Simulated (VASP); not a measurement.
# MoS2 (P6_3/mmc) in VASP: notebook

Runs on MoS2. Level: PBE. Tasks: single point.

Program: VASP 6.6.1. These are calculated values, not measurements. Logs are shortened: lines on timing, memory, paths and dates and some standing lists are left out, and cuts for length are marked.

## (1) The cell of the first run

Symmetry: P6_3/mmc, No. 194, hexagonal system. Conventional cell: a = 3.169 Å, b = 3.169 Å, c = 12.324 Å, α = 90.00°, β = 90.00°, γ = 120.00°. Within 3.2 Å of Mo (site symmetry -6m2) lie 6 S at 2.41 Å and 6 Mo at 3.17 Å. S (site symmetry 3m) has 3 Mo at 2.41 Å and 7 S at 3.13 to 3.17 Å within 3.2 Å.

## (2) Single point, PBE, collinear spin

INCAR reads:

```
SYSTEM = MoS2
PREC = Accurate
ENCUT = 500
EDIFF = 1E-6
ISMEAR = -1
SIGMA = 0.02
LREAL = .FALSE.
LASPH = .TRUE.
NELM = 200
ALGO = Normal
ISIF = 2
LWAVE = .FALSE.
LCHARG = .FALSE.
ISPIN = 2
MAGMOM = 1 1 0 0 0 0
LORBIT = 11
LMAXMIX = 4
GGA = PE
NBANDS = 39
GGA_COMPAT = .FALSE.
```

KPOINTS reads:

```
Automatic mesh
0
G
  8 8 2
  0 0 0
```

POSCAR reads:

```
MoS2
1.0
    3.1689980500      0.0000000000      0.0000000000
   -1.5844990200      2.7444328200      0.0000000000
    0.0000000000      0.0000000000     12.3240000000
Mo S
2 4
Direct
    0.3333333300      0.6666666700      0.2500000000
    0.6666666700      0.3333333300      0.7500000000
    0.3333333300      0.6666666700      0.6230000000
    0.6666666700      0.3333333300      0.1230000000
    0.3333333300      0.6666666700      0.8770000000
    0.6666666700      0.3333333300      0.3770000000
```

Potentials or basis: VASP PAW PBE potentials, release 64 (Mo_sv, S).

Run with:

```console
> cat potpaw_PBE.64/Mo_sv/POTCAR potpaw_PBE.64/S/POTCAR > POTCAR
> mpirun -np 1 vasp_std > vasp.out
```

OUTCAR:

```text
SYSTEM = MoS2
   PREC = Accurate
   ENCUT = 500
   EDIFF = 1E-6
   ISMEAR = -1
   LREAL = .FALSE.
   LASPH = .TRUE.
   NELM = 200
   ISIF = 2
   ISPIN = 2
   LORBIT = 11
   GGA = PE

 ion  position               nearest neighbor table
   1  0.333  0.667  0.250-   4 2.41   6 2.41   4 2.41   6 2.41   4 2.41   6 2.41
   2  0.667  0.333  0.750-   3 2.41   5 2.41   3 2.41   5 2.41   3 2.41   5 2.41
   3  0.333  0.667  0.623-   2 2.41   2 2.41   2 2.41
   4  0.667  0.333  0.123-   1 2.41   1 2.41   1 2.41
   5  0.333  0.667  0.877-   2 2.41   2 2.41   2 2.41
   6  0.667  0.333  0.377-   1 2.41   1 2.41   1 2.41

  LATTYP: Found a hexagonal cell.
 ALAT       =     3.1689980500
 C/A-ratio  =     3.8889263438

  Lattice vectors:

 A1 = (   3.1689980500,   0.0000000000,   0.0000000000)
 A2 = (  -1.5844990200,   2.7444328200,   0.0000000000)
 A3 = (   0.0000000000,   0.0000000000,  12.3240000000)

Analysis of symmetry for initial positions (statically):
=====================================================================
 Subroutine PRICEL returns:
 Original cell was already a primitive cell.

 Routine SETGRP: Setting up the symmetry group for a
 hexagonal supercell.

 Subroutine GETGRP returns: Found 24 space group operations
 (whereof 12 operations were pure point group operations)
 out of a pool of 24 trial point group operations.

The static configuration has the point symmetry D_3d.
 The point group associated with its full space group is D_6h.

Analysis of symmetry for dynamics (positions and initial velocities):
=====================================================================
 Subroutine PRICEL returns:
 Original cell was already a primitive cell.

 Routine SETGRP: Setting up the symmetry group for a
 hexagonal supercell.

 Subroutine GETGRP returns: Found 24 space group operations
 (whereof 12 operations were pure point group operations)
 out of a pool of 24 trial point group operations.

The dynamic configuration has the point symmetry D_3d.
 The point group associated with its full space group is D_6h.

Analysis of structural, dynamic, and magnetic symmetry:
=====================================================================
 Subroutine PRICEL returns:
 Original cell was already a primitive cell.

 Routine SETGRP: Setting up the symmetry group for a
 hexagonal supercell.

 Subroutine GETGRP returns: Found 24 space group operations
 (whereof 12 operations were pure point group operations)
 out of a pool of 24 trial point group operations.

The overall configuration has the point symmetry D_3d.
 The point group associated with its full space group is D_6h.

 Subroutine INISYM returns: Found 24 space group operations
 (whereof 12 operations are pure point group operations),
 and found     1 'primitive' translations

----------------------------------------------------------------------------------------

                                     Primitive cell

  volume of cell :     107.1831

  direct lattice vectors                    reciprocal lattice vectors
     3.168998050  0.000000000  0.000000000     0.315557152  0.182187006  0.000000000
    -1.584499020  2.744432820  0.000000000     0.000000000  0.364374013  0.000000000
     0.000000000  0.000000000 12.324000000     0.000000000  0.000000000  0.081142486

  length of vectors
     3.168998050  3.168998051 12.324000000     0.364374013  0.364374013  0.081142486

  position of ions in fractional coordinates (direct lattice)
     0.333333330  0.666666670  0.250000000
     0.666666670  0.333333330  0.750000000
     0.333333330  0.666666670  0.623000000
     0.666666670  0.333333330  0.123000000
     0.333333330  0.666666670  0.877000000
     0.666666670  0.333333330  0.377000000

  ion indices of the primitive-cell ions
   primitive index   ion index
                 1           1
                 2           2
                 3           3
                 4           4
                 5           5
                 6           6

[... 28 lines left out ...]
  0.000000  0.000000  0.000000      1.000000
  0.125000 -0.000000  0.000000      6.000000
  0.250000 -0.000000  0.000000      6.000000
  0.375000  0.000000  0.000000      6.000000
  0.500000 -0.000000  0.000000      3.000000
  0.125000  0.125000  0.000000      6.000000
[... 12 lines left out ...]
  0.250000  0.250000  0.500000      6.000000
  0.375000  0.250000  0.500000      6.000000
   k-points           NKPTS =     20   k-points in BZ     NKDIM =     20   number of bands    NBANDS=     39
   number of dos      NEDOS =    301   number of ions     NIONS =      6
   total plane-waves  NPLWV =  51840
   dimension x,y,z NGX =    24 NGY =   24 NGZ =   90
   dimension x,y,z NGXF=    48 NGYF=   48 NGZF=  180
   ions per type =               2   4
   NGX,Y,Z   is equivalent  to a cutoff of  12.59, 12.59, 12.14 a.u.
   NGXF,Y,Z  is equivalent  to a cutoff of  25.18, 25.18, 24.28 a.u.
 SYSTEM =  MoS2
   PREC   = accura    normal or accurate (medium, high low for compatibility)
   ISTART =      0    job   : 0-new  1-cont  2-samecut
   ICHARG =      2    charge: 1-file 2-atom 10-const
   ISPIN  =      2    spin polarized calculation?
   LNONCOLLINEAR =      F non collinear calculations
   LSORBIT =      F    spin-orbit coupling
   LASPH  =      T    aspherical Exc in radial PAW
   ENCUT  =  500.0 eV  36.75 Ry    6.06 a.u.   5.78  5.78 22.47*2*pi/ulx,y,z
   NELM   =    200;   NELMIN=  2; NELMDL= -5     # of ELM steps
   EDIFF  = 0.1E-05   stopping-criterion for ELM
   LREAL  =      F    real-space projection
   EDIFFG = 0.1E-04   stopping-criterion for IOM
   NSW    =      0    number of steps for IOM
   IBRION =     -1    ionic relax: 0-MD 1-quasi-New 2-CG
   NFREE  =      0    steps in history (QN), initial steepest desc. (CG)
   ISIF   =      2    stress and relaxation
   ISYM   =      2    0-nonsym 1-usesym 2-fastsym
   POTIM  = 0.5000    time-step for ionic-motion
   TEBEG  =    0.0;   TEEND  =   0.0 temperature during run
   PSTRESS=    0.0 pullay stress
   NELECT =      52.0000    total number of electrons
   NUPDOWN=      -1.0000    fix difference up-down
   EMIN   =  10.00;   EMAX   =-10.00  energy-range for DOS
   EFERMI =   0.00;   METHOD = LEGACY
   ISMEAR =    -1;   SIGMA  =   0.02  broadening in eV -4-tet -1-fermi 0-gaus
   EFERMI_NEDOS =   21; number of points for ismear=-14 and -15
   IALGO  =     38    algorithm
   IMIX   =      4    mixing-type and parameters
     AMIX     =   0.40;   BMIX     =  1.00
     AMIX_MAG =   1.60;   BMIX_MAG =  1.00
  volume/ion in A,a.u.               =      17.86       120.55
  Fermi-wavevector in a.u.,A,eV,Ry     =   1.286374  2.430894 22.514344  1.654758
  Thomas-Fermi vector in A             =   2.418452
   LORBIT       =     11    0 simple, 1 ext, 2 COOP (PROOUT), +10 PAW based schemes
   GGA     = PE    functional components
   LHFCALC =     F    Hartree Fock is set to
   AEXX    =    0.0000 exact exchange contribution
   IVDW    =     0    specifies the selected vdW correction
   LEPSILON=     F    determine dielectric tensor
   LRPA    =     F    only Hartree local field effects (RPA)
 spin polarized calculation
  energy-cutoff  :      500.00
  volume of cell :      107.18
 maximum number of plane-waves:      2744
 NGX is ok and might be reduce to    24

 number of electron      51.9999989 magnetization       0.0003106

 Free energy of the ion-electron system (eV)
  ---------------------------------------------------
  ext. energy  EPLUGINS =         0.00000000
  ---------------------------------------------------
  free energy    TOTEN  =       -43.61316718 eV

  energy without entropy =      -43.61316718  energy(sigma->0) =      -43.61316718

 E-fermi :   7.9748     XC(G=0): -10.8173

 val. band max:        7.4844205313   @ k =   0.0000   0.0000   0.0000
 cond. band min:       8.4783895219   @ k =   0.2500   0.1250   0.0000
 fundamental gap:      0.9939689907
 Fermi energy:         7.9747593421

 spin component 1

 k-point     1 :       0.0000    0.0000    0.0000
  band No.  band energies     occupation
      1     -54.0203      1.00000
      2     -54.0203      1.00000
      3     -28.1692      1.00000
      4     -28.1692      1.00000
      5     -27.9501      1.00000
      6     -27.9501      1.00000
[... 809 lines left out ...]
     37      15.1799      0.00000
     38      15.1799      0.00000
 Fermi energy:         7.9747593421

 spin component 2

 k-point     1 :       0.0000    0.0000    0.0000
  band No.  band energies     occupation
      1     -54.0203      1.00000
      2     -54.0203      1.00000
      3     -28.1693      1.00000
      4     -28.1692      1.00000
      5     -27.9501      1.00000
      6     -27.9501      1.00000
[... 809 lines left out ...]
     37      15.1800      0.00000
     38      15.1800      0.00000
 [bands above 38 left out]

------------------------ aborting loop because EDIFF is reached ----------------------------------------

  FORCE on cell =-STRESS in cart. coord.  units (eV):
  Direction    XX          YY          ZZ          XY          YZ          ZX
  --------------------------------------------------------------------------------------
  -------------------------------------------------------------------------------------
  Total        1.1660893      1.1660893      1.4073805      0.0000000      0.0000000     -0.0000000
  in kB       17.4307527     17.4307527     21.0375837      0.0000000      0.0000000     -0.0000000
  external PRESSURE =      18.6330297 kB  Pullay stress =       0.0000000 kB

 VOLUME and BASIS-vectors are now :
 -----------------------------------------------------------------------------
  energy-cutoff  :      500.00
  volume of cell :      107.18
      direct lattice vectors                 reciprocal lattice vectors
     3.168998050  0.000000000  0.000000000     0.315557152  0.182187006  0.000000000
    -1.584499020  2.744432820  0.000000000     0.000000000  0.364374013  0.000000000
     0.000000000  0.000000000 12.324000000     0.000000000  0.000000000  0.081142486

 POSITION                                       TOTAL-FORCE (eV/Angst)
 -----------------------------------------------------------------------------------
     -0.00000      1.82962      3.08100         0.000000     -0.000000      0.000000
      1.58450      0.91481      9.24300        -0.000000      0.000000      0.000000
     -0.00000      1.82962      7.67785         0.000000      0.000000      0.077391
      1.58450      0.91481      1.51585         0.000000     -0.000000      0.077391
     -0.00000      1.82962     10.80815         0.000000      0.000000     -0.077391
      1.58450      0.91481      4.64615         0.000000     -0.000000     -0.077391
 -----------------------------------------------------------------------------------
    total drift:                               -0.000014      0.000008     -0.000000

  FREE ENERGIE OF THE ION-ELECTRON SYSTEM (eV)
  ---------------------------------------------------
  free  energy   TOTEN  =       -43.6131671773 eV

  energy  without entropy=      -43.6131671773  energy(sigma->0) =      -43.61316718

 total charge

# of ion       s       p       d       tot
------------------------------------------
    1        2.290   6.219   3.944  12.454
    2        2.290   6.219   3.944  12.454
    3        1.365   2.339   0.000   3.704
    4        1.365   2.339   0.000   3.704
    5        1.365   2.339   0.000   3.704
    6        1.365   2.339   0.000   3.704
--------------------------------------------------
tot         10.040  21.793   7.888  39.721

 magnetization (x)

# of ion       s       p       d       tot
------------------------------------------
    1        0.000  -0.000  -0.000  -0.000
    2        0.000  -0.000  -0.000  -0.000
    3       -0.000  -0.000   0.000  -0.000
    4       -0.000  -0.000   0.000  -0.000
    5       -0.000  -0.000   0.000  -0.000
    6       -0.000  -0.000   0.000  -0.000
--------------------------------------------------
tot         -0.000  -0.000  -0.000  -0.000
```

It took 4.6 min on 1 thread of Oxide Virtual Turin-like, shared host; peak memory 0.28 GiB.

Results:

```
Free energy                                           : -43.6132 eV
Pressure                                              : 1.9 GPa
Largest force                                         : 0.077 eV/Å
Band gap on the k mesh                                : 0.99 eV (least direct gap 1.94 eV)
Net moment                                            : 0.00 μB per cell
Valence electrons inside the program's atomic spheres : Mo 12.45; S 3.70
```

Forces on the atoms (eV/Å):
```
Mo   0.000  0.000  0.000
Mo   0.000  0.000  0.000
S    0.000  0.000  0.077
S    0.000  0.000  0.077
S    0.000  0.000 -0.077
S    0.000  0.000 -0.077
```

Stress tensor (GPa, compression positive):
```
1.74 0.00 0.00
0.00 1.74 0.00
0.00 0.00 2.10
```

Caveat: this functional lacks dispersion, which binds layers or chains, so the pressure and a relaxed spacing across them are unreliable. A k mesh can miss the band edges.

## (3) Single point, PBE, collinear spin

INCAR reads:

```
SYSTEM = MoS2
ALGO = Normal ; EDIFF = 1E-6
ENCUT = 500 ; GGA = PE
GGA_COMPAT = .False. ; ISIF = 2
ISMEAR = -1 ; ISPIN = 2
LASPH = .True. ; LCHARG = .True.
LELF = .True. ; LMAXMIX = 4
LORBIT = 11 ; LREAL = .False.
LVHAR = .True. ; LWAVE = .False.
MAGMOM = 0 2 0 0 0 0 ; NBANDS = 39
NELM = 200 ; PREC = Accurate
SIGMA = 0.02
```

KPOINTS reads:

```
k-points
0
Gamma
  8 8 2
  0 0 0
```

POSCAR is that of step 2.

Potentials or basis: VASP PAW PBE potentials, release 64 (Mo_sv, S).

Run with:

```console
> cat potpaw_PBE.64/Mo_sv/POTCAR potpaw_PBE.64/S/POTCAR > POTCAR
> mpirun -np 1 vasp_std > vasp.out
```

OUTCAR:

```text
SYSTEM = MoS2
   EDIFF = 1E-6
   ENCUT = 500
   GGA = PE
   ISIF = 2
   ISMEAR = -1
   ISPIN = 2
   LASPH = .True.
   LORBIT = 11
   LREAL = .False.
   NELM = 200
   PREC = Accurate

 ion  position               nearest neighbor table
   1  0.333  0.667  0.250-   4 2.41   6 2.41   4 2.41   6 2.41   4 2.41   6 2.41
   2  0.667  0.333  0.750-   3 2.41   5 2.41   3 2.41   5 2.41   3 2.41   5 2.41
   3  0.333  0.667  0.623-   2 2.41   2 2.41   2 2.41
   4  0.667  0.333  0.123-   1 2.41   1 2.41   1 2.41
   5  0.333  0.667  0.877-   2 2.41   2 2.41   2 2.41
   6  0.667  0.333  0.377-   1 2.41   1 2.41   1 2.41

  LATTYP: Found a hexagonal cell.
 ALAT       =     3.1689980500
 C/A-ratio  =     3.8889263438
[... 1875 lines left out ...]
     -0.00000      1.82962      3.08100         0.000000     -0.000000      0.000000
      1.58450      0.91481      9.24300        -0.000000      0.000000     -0.000000
     -0.00000      1.82962      7.67785         0.000000     -0.000000      0.077812
      1.58450      0.91481      1.51585         0.000000     -0.000000      0.077734
     -0.00000      1.82962     10.80815         0.000000      0.000000     -0.077812
      1.58450      0.91481      4.64615         0.000000     -0.000000     -0.077734
 -----------------------------------------------------------------------------------
    total drift:                                0.000005     -0.000003      0.000000

  FREE ENERGIE OF THE ION-ELECTRON SYSTEM (eV)
  ---------------------------------------------------
  free  energy   TOTEN  =       -43.6131672907 eV

  energy  without entropy=      -43.6131672907  energy(sigma->0) =      -43.61316729

 total charge

# of ion       s       p       d       tot
------------------------------------------
    1        2.290   6.219   3.944  12.454
    2        2.290   6.219   3.944  12.454
    3        1.365   2.339   0.000   3.704
    4        1.365   2.339   0.000   3.704
    5        1.365   2.339   0.000   3.704
    6        1.365   2.339   0.000   3.704
--------------------------------------------------
tot         10.040  21.793   7.888  39.721

 magnetization (x)

# of ion       s       p       d       tot
------------------------------------------
    1       -0.000  -0.000  -0.000  -0.000
    2        0.000   0.000  -0.000  -0.000
    3       -0.000  -0.000   0.000  -0.000
    4        0.000   0.000   0.000   0.000
    5       -0.000  -0.000   0.000  -0.000
    6        0.000   0.000   0.000   0.000
--------------------------------------------------
tot          0.000  -0.000  -0.000  -0.000
```

OSZICAR:

```text
N       E                     dE             d eps       ncg     rms          rms(c)
DAV:   1     0.420210150343E+03    0.42021E+03   -0.28337E+04  3408   0.123E+03
DAV:   2    -0.256751783740E+02   -0.44589E+03   -0.42818E+03  3693   0.332E+02
DAV:   3    -0.457070750597E+02   -0.20032E+02   -0.19686E+02  3833   0.662E+01
DAV:   4    -0.460314082789E+02   -0.32433E+00   -0.32392E+00  3776   0.877E+00
DAV:   5    -0.460370653848E+02   -0.56571E-02   -0.56566E-02  3808   0.116E+00    0.353E+01
DAV:   6    -0.440084296836E+02    0.20286E+01   -0.11635E+01  3338   0.205E+01    0.138E+01
DAV:   7    -0.437850501094E+02    0.22338E+00   -0.45848E+00  3227   0.130E+01    0.932E+00
DAV:   8    -0.435690070444E+02    0.21604E+00   -0.63450E-01  3583   0.494E+00    0.343E+00
DAV:   9    -0.436110625991E+02   -0.42056E-01   -0.13467E-01  3772   0.170E+00    0.131E+00
DAV:  10    -0.436113122569E+02   -0.24966E-03   -0.11392E-02  3640   0.644E-01    0.568E-01
DAV:  11    -0.436130490621E+02   -0.17368E-02   -0.45476E-03  3859   0.339E-01    0.120E-01
DAV:  12    -0.436131108929E+02   -0.61831E-04   -0.29839E-04  3705   0.950E-02    0.783E-02
DAV:  13    -0.436130967362E+02    0.14157E-04   -0.79261E-05  3769   0.364E-02    0.385E-02
DAV:  14    -0.436131588130E+02   -0.62077E-04   -0.45241E-05  3662   0.280E-02    0.157E-02
DAV:  15    -0.436131668573E+02   -0.80443E-05   -0.72860E-06  3649   0.116E-02    0.592E-03
DAV:  16    -0.436131672907E+02   -0.43342E-06   -0.44436E-07  2430   0.322E-03
   1 F= -.43613167E+02 E0= -.43613167E+02  d E =-.127576E-11  mag=     0.0000
```

stdout:

```text
POSCAR found type information on POSCAR MoS
 POSCAR found :  2 types and       6 ions
 scaLAPACK will be used
 LDA part: xc-table for (Slater+PW92), standard interpolation
 POSCAR, INCAR and KPOINTS ok, starting setup
 FFT: planning ... GRIDC
 FFT: planning ... GRID_SOFT
 FFT: planning ... GRID
 WAVECAR not read
 entering main loop
```

It took 4.5 min on 1 thread of Oxide Virtual Turin-like, shared host; peak memory 0.27 GiB.

Results:

```yaml
Free_energy: -43.6132 eV
Pressure: 1.9 GPa
Largest_force: 0.078 eV/Å
Band_gap_on_the_k_mesh: 0.99 eV (least direct gap 1.94 eV)
Net_moment: 0.00 μB per cell
Valence_electrons_inside_the_program's_atomic_spheres: Mo 12.45; S 3.70
```

Forces on the atoms (eV/Å):
```
Mo   0.000  0.000  0.000
Mo   0.000  0.000  0.000
S    0.000  0.000  0.078
S    0.000  0.000  0.078
S    0.000  0.000 -0.078
S    0.000  0.000 -0.078
```

Caveat: this functional lacks dispersion, which binds layers or chains, so the pressure and a relaxed spacing across them are unreliable.
